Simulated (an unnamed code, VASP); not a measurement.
## One calculation of Ca, two programs

File POSCAR:

```
Ca
1.0
   -2.2736000000      2.2736000000      2.3072000000
    2.2736000000     -2.2736000000      2.3072000000
    2.2736000000      2.2736000000     -2.3072000000
Ca
1
Direct
    0.0000000000      0.0000000000      0.0000000000
```

Contents of INCAR.step1:

```
SYSTEM = Ca
ALGO     = Normal         ! electronic algorithm
EDIFF    = 1E-4           ! SCF threshold, eV
ENCUT    = 520            ! plane-wave cutoff, eV
GGA      = PE             ! functional
ISMEAR   = 0              ! smearing method
LASPH    = .True.         ! aspherical terms in the spheres
LCHARG   = .False.        ! write CHGCAR
LREAL    = .False.        ! projectors in reciprocal space
LWAVE    = .True.         ! write WAVECAR
NBANDS   = 11             ! bands
NELM     = 80             ! most SCF steps
PREC     = Accurate       ! precision mode
SIGMA    = 0.15           ! smearing width, eV
```

Contents of INCAR.step2:

```
SYSTEM = Ca
ALGO     = Normal         ! electronic algorithm
EDIFF    = 1E-7           ! SCF threshold, eV
ENCUT    = 520            ! plane-wave cutoff, eV
ISIF     = 2              ! what is computed and relaxed
ISMEAR   = 0              ! smearing method
ISTART   = 1            
LASPH    = .True.         ! aspherical terms in the spheres
LCHARG   = .False.        ! write CHGCAR
LMIXTAU  = .True.       
LREAL    = .False.        ! projectors in reciprocal space
LWAVE    = .False.        ! write WAVECAR
METAGGA  = R2SCAN         ! meta-GGA
NBANDS   = 11             ! bands
NELM     = 80             ! most SCF steps
PREC     = Accurate       ! precision mode
SIGMA    = 0.15           ! smearing width, eV
```

File KPOINTS:

```
k-points
0
Gamma
  16 16 16
  0 0 0
```

Input for the unnamed code:

```yaml
crystal:
  lattice:
    - [-2.2736, 2.2736, 2.3072]
    - [2.2736, -2.2736, 2.3072]
    - [2.2736, 2.2736, -2.3072]
  atoms:
    - { symbol: Ca, position: [0.0, 0.0, 0.0] }
basis:
  ecutwfc: 500
kpoints:
  mp_grid: { grid: [16, 16, 16] }
hamiltonian:
  xc: r2scan
scf:
  occupations: { method: gaussian, width: 0.15 }
output:
  forces: true
  stress: true
  eigenvalues: true
```

Change from the starting cell: strain +0.015 along x and y, +0.030 along z, atoms carried along.

Alike in both runs: task single point; functional r2SCAN; k mesh 16 × 16 × 16; occupations gaussian, width 0.15 eV; no spin polarisation.

```csv
,VASP,unnamed code
version,VASP 6.6.1,unnamed code
potentials or method,"VASP PAW PBE potentials, release 64 (Ca_sv)","scalar-relativistic, plane waves, PAW"
plane-wave cutoff (eV),520,500
valence electrons in the cell,10,10
```

|  | VASP | unnamed code | unnamed code less VASP |
| --- | --- | --- | --- |
| gap on the k mesh at the Fermi level (eV) | none | none | - |
| pressure (GPa) | -1.4 | -1.5 | -0.04 |

VASP's potentials were made for PBE, not for r2SCAN. A gap of «none» marks a metal or a gap that the smearing closes. With one functional, cell and mesh, what is left measures potentials, basis and numerics.

Time and hardware:

|  | unnamed code | VASP |
| --- | --- | --- |
| wall time | 17 s | not given |
| run on | 1 thread | 1 core |
| processor | Arm Neoverse V1 | Intel Xeon Platinum 8559C (Emerald Rapids) |
| launch command | `dft run input.yaml --threads 1 --pin off --max-ram 2560MiB --backend cpu --events-out ev --progress --plain --runs-dir out` | `mpirun -np 1 vasp_std > vasp.out` |

Each run was timed once on a host shared with other jobs, which can slow it. A run may also have computed things that aren't shown. The unnamed code was a development build. These times show the scale of the cost.
